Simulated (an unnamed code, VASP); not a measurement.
**SnO2: VASP beside the unnamed code**

```
Sn O
1.0
     5.23302    0.00000   -0.00002
     0.00000    3.45430    0.00000
    -0.00003    0.00000    7.02185
Sn O
4 8
Cartesian
  3.9944 0.8636 2.9221
  1.2386 2.5907 4.0998
  3.8551 2.5907 6.4330
  1.3779 0.8636 0.5889
  2.4952 2.5907 0.9772
  3.2617 2.5907 4.2719
  2.7378 0.8636 6.0446
  1.9712 0.8636 2.7499
  0.1213 0.8636 4.4881
  4.5878 0.8636 0.7610
  0.6452 2.5907 6.2609
  5.1117 2.5907 2.5337
```

Change from the starting cell: all atoms moved at random, sigma 0.15 Å a component; relaxed back.

Alike in both runs: functional LDA; k mesh 6 × 8 × 4; occupations gaussian, width 0.05 eV; no spin polarisation.

The unnamed code relaxed the structure, and its values are those at the end. VASP's run is a single point on that final structure, the one shown.

```csv
,VASP,unnamed code
version,VASP 6.6.1,unnamed code
potentials or method,"VASP PAW LDA potentials, release 64 (Sn_d, O)","scalar-relativistic, plane waves, PAW"
plane-wave cutoff (eV),520,420
valence electrons in the cell,104,104
```

|  | VASP | unnamed code | unnamed code less VASP |
| --- | --- | --- | --- |
| gap on the k mesh at the Fermi level (eV) | 0.66 | 0.65 | -0.007 |
| least direct gap on the mesh (eV) | 0.78 | 0.78 | -0.002 |
| pressure (GPa) | 1.0 | 0.0 | -0.98 |
| rms of the force components (eV/Å) | 0.031 | 0.000 | -0.0312 |

LDA's correlation is that of Perdew and Zunger in VASP and of Perdew and Wang (1992) in the unnamed code.

Time and hardware:

- unnamed code: 16 min of wall time on 2 threads of an AMD EPYC (Zen 3), started by `dft run input.yaml --threads 2 --pin off --max-ram 5120MiB --backend cpu --events-out ev --progress --plain --runs-dir out`.

Each run was timed once on a shared host, so it is rough. The unnamed code's time covers its whole relaxation, of 9 steps. The unnamed code was a development build. These times show the scale of the cost.
